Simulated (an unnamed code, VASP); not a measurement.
MgAuI3: VASP beside the unnamed code

```xyz
5
Lattice="5.6715 0.0000 0.0000 0.0000 5.6715 0.0000 0.0000 0.0000 5.6715" Properties=species:S:1:pos:R:3 pbc="T T T"
Mg    2.8358    2.8358    2.8358
Au    0.0000    0.0000    0.0000
I     2.8358    0.0000    0.0000
I     0.0000    2.8358    0.0000
I     0.0000    0.0000    2.8358
```

Alike in both runs: functional PBE; k mesh 8 × 8 × 8; occupations gaussian, width 0.1 eV; no spin polarisation.

The unnamed code relaxed the structure, and its values are those at the end. VASP's run is a single point on that final structure, the one shown.

```csv
,VASP,unnamed code
version,VASP 6.6.1,unnamed code
potentials or method,"VASP PAW PBE potentials, release 64 (Mg, Au, I)","scalar-relativistic, plane waves, PAW"
plane-wave cutoff (eV),520,420
valence electrons in the cell,34,80
```

|  | VASP | unnamed code | unnamed code less VASP |
| --- | --- | --- | --- |
| gap on the k mesh at the Fermi level (eV) | none | none | - |
| pressure (GPa) | -0.1 | 0.0 | +0.07 |

A gap of «none» marks a metal or a gap that the smearing closes. VASP's potentials hold 34 valence electrons a cell and the unnamed code's 80, so a difference there can come from the potentials and not from the codes.

Spin-orbit coupling is off throughout.

Cost of the runs:

- unnamed code: 85 s of wall time on 1 thread of an Arm Neoverse V1, started by `dft run input.yaml --threads 1 --pin off --max-ram 2048MiB --backend cpu --events-out ev --progress --plain --runs-dir out`.

Each time is that of a single run on a shared host, so it is rough. The unnamed code's time covers its whole relaxation, of 4 steps. The unnamed code was a development build. These times show the scale of the cost.
